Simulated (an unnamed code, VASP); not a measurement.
## InP in VASP and in the unnamed code

INCAR

```
ALGO = Normal ; EDIFF = 1E-7
ENCUT = 520 ; GGA = PE
ISIF = 2 ; ISMEAR = 0
LASPH = T ; LCHARG = F
LREAL = F ; LWAVE = F
NBANDS = 16 ; NELM = 80
PREC = Accurate ; SIGMA = 0.15
```

The input KPOINTS:

```
k-points
0
Gamma
  18 18 18
```

File POSCAR:

```
InP
1.0
    0.0000000000      2.7885819814      2.8070035481
    2.7148957143      0.0000000000      2.8070035481
    2.7148957143      2.7885819814      0.0000000000
In P
1 1
Direct
    0.0000000000      0.0000000000      0.0000000000
    0.5000000000      0.5000000000      0.5000000000
```

Input for the unnamed code:

```yaml
crystal:
  lattice:
    - [0.0, 2.7885819814, 2.8070035481]
    - [2.7148957143, 0.0, 2.8070035481]
    - [2.7148957143, 2.7885819814, 0.0]
  atoms:
    - { symbol: In, position: [0.0, 0.0, 0.0] }
    - { symbol: P, position: [0.5, 0.5, 0.5] }
basis:
  ecutwfc: 420
kpoints:
  mp_grid: { grid: [18, 18, 18] }
hamiltonian:
  xc: pbe
scf:
  occupations: { method: gaussian, width: 0.15 }
output:
  forces: true
  stress: true
  eigenvalues: true
```

Change from the starting cell: strain +e along x and -e along y -0.0133, strain +e along z and -e/2 along x and y +0.0133.

Alike in both runs: task single point; functional PBE; k mesh 18 × 18 × 18; occupations gaussian, width 0.15 eV; no spin polarisation.

|  | VASP | unnamed code |
| --- | --- | --- |
| version | VASP 6.6.1 | unnamed code |
| potentials or method | VASP PAW PBE potentials, release 64 (In_d, P) | scalar-relativistic, plane waves, PAW |
| plane-wave cutoff (eV) | 520 | 420 |
| valence electrons in the cell | 18 | 18 |

```csv
,VASP,unnamed code,unnamed code less VASP
gap on the k mesh at the Fermi level (eV),none,none,-
pressure (GPa),0.1,0.2,+0.03
"traceless stress, the component that is largest in VASP (GPa)",2.32,2.33,+0.010
```

A gap of «none» marks a metal or a gap that the smearing closes.

How long it took:

- unnamed code: 14 s of wall time on 1 thread of an Intel Xeon 6975P-C (Granite Rapids), started by `dft run input.yaml --threads 1 --pin off --max-ram 2048MiB --backend cpu --events-out ev --progress --plain --runs-dir out`.

Each time is that of a single run on a host shared with other jobs, which can slow it. A run may also have computed things that aren't shown. The unnamed code was a development build.
